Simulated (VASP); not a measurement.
The system is Ba2Hf2O.

```
Ba Hf O
1.0
     3.51584    0.00000    0.00000
    -1.75792    3.04481    0.00000
     0.00000    0.00000   12.46003
Ba Hf O
2 2 1
Direct
  0.00000 0.00000 0.15816
  0.00000 0.00000 0.84184
  0.33333 0.66667 0.59059
  0.66667 0.33333 0.40941
  0.00000 0.00000 0.50000
```

The cell was generated, and may not be a known phase.

| Item | Value |
| --- | --- |
| Program | VASP 6.6.1 |
| Task | relaxation of cell and atoms |
| Functional | PBE |
| Potentials or basis | VASP PAW PBE potentials, release 64 (Ba_sv, Hf_pv, O) |
| Cutoff | 600 eV |
| k mesh | 12 × 12 × 4 |
| Occupations | gaussian, width 0.1 eV |
| Spin | no spin polarisation |

At the start: pressure 0.1 GPa; volume 26.68 Å³/atom.

Task: How do energy, volume and symmetry change on relaxing?

Result: Over 12 steps the energy falls by 2.1 meV/atom and the volume is 27.11 Å³/atom (+1.6 %); space group P-3m1 (No. 164, to 0.1 Å) before and after.

The path:
| step | energy change (eV) | largest force (eV/Å) | pressure (GPa) | volume (Å³) |
| --- | --- | --- | --- | --- |
| 1 | 0.0000 | 0.2518 | 0.12 | 133.39 |
| 2 | -0.0056 | 0.1516 | 0.15 | 133.77 |
| 3 | -0.0089 | 0.0268 | 0.26 | 134.22 |
| 4 | -0.0092 | 0.0352 | 0.28 | 134.42 |
| 5 | -0.0096 | 0.0408 | -0.22 | 135.81 |
| 6 | -0.0099 | 0.0310 | -0.01 | 135.24 |
| 7 | -0.0099 | 0.0306 | 0.00 | 135.21 |
| 8 | -0.0100 | 0.0271 | 0.00 | 135.25 |
| 9 | -0.0103 | 0.0173 | 0.00 | 135.35 |
| 10 | -0.0105 | 0.0216 | 0.00 | 135.57 |
| 11 | -0.0105 | 0.0215 | 0.08 | 135.56 |
| 12 | -0.0105 | 0.0025 | 0.03 | 135.56 |

Final structure:
```
CELL_PARAMETERS angstrom
3.53932 0.00000 0.00000
-1.76966 3.06514 0.00000
0.00000 0.00000 12.49612
ATOMIC_POSITIONS crystal
Ba 0.00000 0.00000 0.15937
Ba 0.00000 0.00000 0.84063
Hf 0.33333 0.66667 0.58760
Hf 0.66667 0.33333 0.41240
O 0.00000 0.00000 0.50000
```

Cost: the PBE cell relaxation behind this (5 atoms in its input) took 43 min of wall time on one MPI rank of Intel Xeon 6975P-C (Granite Rapids). The command was `mpirun -np 1 vasp_std > vasp.out`. The host was shared with other jobs, which can slow a run.
